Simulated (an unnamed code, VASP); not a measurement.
# One calculation of WS2, two programs

```
W S
1.0
     1.57900    0.91164    6.28660
    -1.57900    0.91164    6.28660
     0.00000   -1.82327    6.28660
W S
1 2
Direct
  0.00000 0.00000 0.00000
  0.75030 0.75030 0.75030
  0.58100 0.58100 0.58100
```

Change from the starting cell: zz strain of +2 %.

Alike in both runs: task single point; functional PBEsol; k mesh 15 × 15 × 15; occupations fermi-dirac, width 0.03 eV; no spin polarisation.

|  | VASP | unnamed code |
| --- | --- | --- |
| version | VASP 6.6.1 | unnamed code |
| potentials or method | VASP PAW PBE potentials, release 64 (W_sv, S), cutoff 520 eV | all-electron LAPW, scalar-relativistic |

```csv
,VASP,unnamed code,unnamed code less VASP
pressure (GPa),-3.9,-3.9,-0.05
"traceless stress, the component that is largest in VASP (GPa)",-1.85,-1.89,-0.039
rms of the force components (eV/Å),0.381,0.387,+0.0056
```

VASP's potentials were made for PBE, not for PBEsol. Atom by atom the forces differ by 0.008 eV/Å (rms over components). The unnamed code ran all-electron here, and VASP with PAW potentials.

Neither program's run includes spin-orbit coupling.

Time and hardware:

- unnamed code: 185 s of wall time on 1 thread of an Intel Xeon 6975P-C (Granite Rapids), started by `dft run input.yaml --threads 1 --pin off --max-ram 4096MiB --backend cpu --events-out ev --progress --plain --runs-dir out`.

Each run was timed once on a shared host, so it is rough. A time includes anything else that the run computed. The unnamed code was a development build.
